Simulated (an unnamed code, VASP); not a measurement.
## Two plane-wave programs on C

```xyz
10
Lattice="4.7237 0.0000 0.0000 -2.3618 4.0908 0.0000 0.0000 0.0000 2.9354" Properties=species:S:1:pos:R:3 pbc="T T T"
C    -0.7372    3.7711    2.2015
C     3.0991    0.3198    0.7338
C     1.2726    2.8437    2.2015
C     1.0893    1.2471    0.7338
C    -0.5354    1.5669    2.2015
C     2.8972    2.5240    0.7338
C     2.3618    1.3636    2.2015
C     0.0000    2.7272    0.7338
C     0.0000    0.0000    0.0000
C     0.0000    0.0000    1.4677
```

Alike in both runs: task relaxation of cell and atoms; functional PBE; k mesh 6 × 6 × 6; occupations gaussian, width 0.1 eV; no spin polarisation.

```csv
,VASP,unnamed code
version,VASP 6.6.1,unnamed code
potentials or method,"VASP PAW PBE potentials, release 64 (C), cutoff 600 eV","scalar-relativistic, plane waves, PAW"
valence electrons in the cell,40,40
```

|  | VASP | unnamed code | unnamed code less VASP |
| --- | --- | --- | --- |
| gap on the k mesh at the Fermi level, each at its own relaxed structure (eV) | none | none | - |
| relaxed volume (Å³/atom) | 7.75 | 7.95 | +0.197 |
| relaxed cell length with the largest relative difference (Å) | 4.813 | 5.035 | +0.2219 |

A gap of «none» marks a metal or a gap that the smearing closes.

Noted on VASP's run: the volume moved by over 15 %.

How long it took:

|  | VASP | unnamed code |
| --- | --- | --- |
| wall time | not given | 243 s |
| run on | 1 core | 1 thread |
| processor | Intel Xeon 6975P-C (Granite Rapids) | Intel Xeon at 2.5 GHz (Skylake/Cascade Lake) |
| launch command | `mpirun -np 1 vasp_std > vasp.out` | `dft run input.yaml --threads 1 --pin off --max-ram 2560MiB --backend cpu --events-out ev --progress --plain --runs-dir out` |

Each time is that of a single run on a shared host, so it is rough. The unnamed code's time covers its whole relaxation, of 31 steps. The unnamed code was a development build. These times show the scale of the cost.
